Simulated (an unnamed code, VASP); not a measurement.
## PtSe2: VASP beside the unnamed code

```
CELL_PARAMETERS angstrom
3.55900 0.00000 0.00000
-1.77950 3.08218 0.00000
0.00000 0.00000 31.12129
ATOMIC_POSITIONS crystal
Se 0.66667 0.33333 0.45522
Se 0.33333 0.66667 0.54478
Pt 0.00000 0.00000 0.50000
```

Alike in both runs: task single point; functional PBE; dispersion D3(BJ); k mesh 9 × 9 × 1; occupations gaussian, width 0.02 eV; no spin polarisation.

```csv
,VASP,unnamed code
version,VASP 6.6.1,unnamed code
potentials or method,"VASP PAW PBE potentials, release 64 (Se, Pt)","scalar-relativistic, plane waves, PAW"
plane-wave cutoff (eV),400,420
valence electrons in the cell,22,50
```

|  | VASP | unnamed code | unnamed code less VASP |
| --- | --- | --- | --- |
| gap on the k mesh at the Fermi level (eV) | 1.09 | 1.09 | +0.007 |
| least direct gap on the mesh (eV) | 1.38 | 1.39 | +0.007 |
| rms of the force components (eV/Å) | 0.112 | 0.109 | -0.0030 |

VASP's potentials hold 22 valence electrons a cell and the unnamed code's 50, so a difference there can come from the potentials and not from the codes.

Neither program's run includes spin-orbit coupling.

Cost of the runs:

- unnamed code: 9.1 s of wall time on 1 thread of an Arm Neoverse V1, started by `dft run input.yaml --threads 1 --pin off --max-ram 3072MiB --backend cpu --events-out ev --progress --plain --runs-dir out`.

Each run was timed once on a host shared with other jobs, which can slow it. A time includes anything else that the run computed. The unnamed code was a development build.
